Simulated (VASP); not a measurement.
Runs of VASP 6.6.1 on CsAl2. The structure is that of space group Fd-3m (No. 227), or close to it. The cells are those of the table. 

```tsv
task	cell	k mesh	cutoff (eV)	gap on the mesh (eV)	pressure (GPa)
single point	a = 5.995 Å, angles 60.0°, 6 atoms	4 × 4 × 4	520	none	5.5
single point	a = 6.305 Å, angles 60.0°, 6 atoms	8 × 8 × 8	520	none	(a)
single point	a = 6.291 Å, angles 60.0°, 6 atoms	4 × 4 × 4	520	none	0.1
relaxation of cell and atoms	relaxed from a = 5.995 Å, angles 60.0°, 6 atoms	4 × 4 × 4	600	none	-0.1
```

Alike in all rows: level r2SCAN; potentials or basis VASP PAW PBE potentials, release 64 (Cs_sv, Al); no spin polarisation; smearing gaussian 0.1 eV.

**Question.** Estimate the missing entries.

**Answer.** (a) 0.0.

Caveats: the PAW data sets were made with another functional, which shifts forces and pressure a little; spin-orbit coupling is left out, which moves the levels of the heavy elements; the cell stands under pressure (at least some runs).

A k mesh can miss the band edges, and the runs leave out spin-orbit coupling on Cs.

A gap of «none» marks levels without a gap at the run's occupations.

Wall-clock times with 6 atoms in the input: r2SCAN single point (3 runs), 5.9 to 17 min each; r2SCAN cell relaxation, 13 min. They ran on one MPI rank of virtual AMD Turin. Launch command: `mpirun -np 1 vasp_std > vasp.out`. Each time covers all that its run computed. The hosts were shared, so the times are rough.
